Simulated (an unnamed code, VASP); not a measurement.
**MgO2: VASP beside the unnamed code**

```
Mg O
1.0
     1.60476    0.92651    3.38916
    -1.60476    0.92651    3.38916
     0.00000   -1.85302    3.38916
Mg O
1 2
Direct
  0.00000 0.00000 0.00000
  0.42879 0.42879 0.42879
  0.57121 0.57121 0.57121
```

Change from the starting cell: strain +0.000 along x and y, -0.030 along z, atoms carried along.

Alike in both runs: task single point; functional r2SCAN; k mesh 12 × 12 × 12; occupations gaussian, width 0.05 eV; no spin polarisation.

```csv
,VASP,unnamed code
version,VASP 6.6.1,unnamed code
potentials or method,"VASP PAW PBE potentials, release 64 (Mg_sv, O)","scalar-relativistic, plane waves, PAW"
plane-wave cutoff (eV),920,500
valence electrons in the cell,22,22
```

VASP gave:

* gap on the k mesh at the Fermi level (eV): 3.60
* least direct gap on the mesh (eV): 3.60
* pressure (GPa): 1.4
* traceless stress, the component that is largest in VASP (GPa): 10.95
* rms of the force components (eV/Å): 0.449

Task: Estimate the unnamed code's values.

Result: gap on the k mesh at the Fermi level (eV): 3.62; least direct gap on the mesh (eV): 3.62; pressure (GPa): 0.5; traceless stress, the component that is largest in VASP (GPa): 9.64; rms of the force components (eV/Å): 0.338.

VASP's potentials were made for PBE, not for r2SCAN. Atom by atom the forces differ by 0.112 eV/Å (rms over components).

How long it took:

- unnamed code: 7 s of wall time on 1 thread of an Intel Xeon 6975P-C (Granite Rapids), started by `dft run input.yaml --threads 1 --pin off --max-ram 2560MiB --backend cpu --events-out ev --progress --plain --runs-dir out`.

Each run was timed once on a shared host, so it is rough. A run may also have computed things that aren't shown. The unnamed code was a development build.
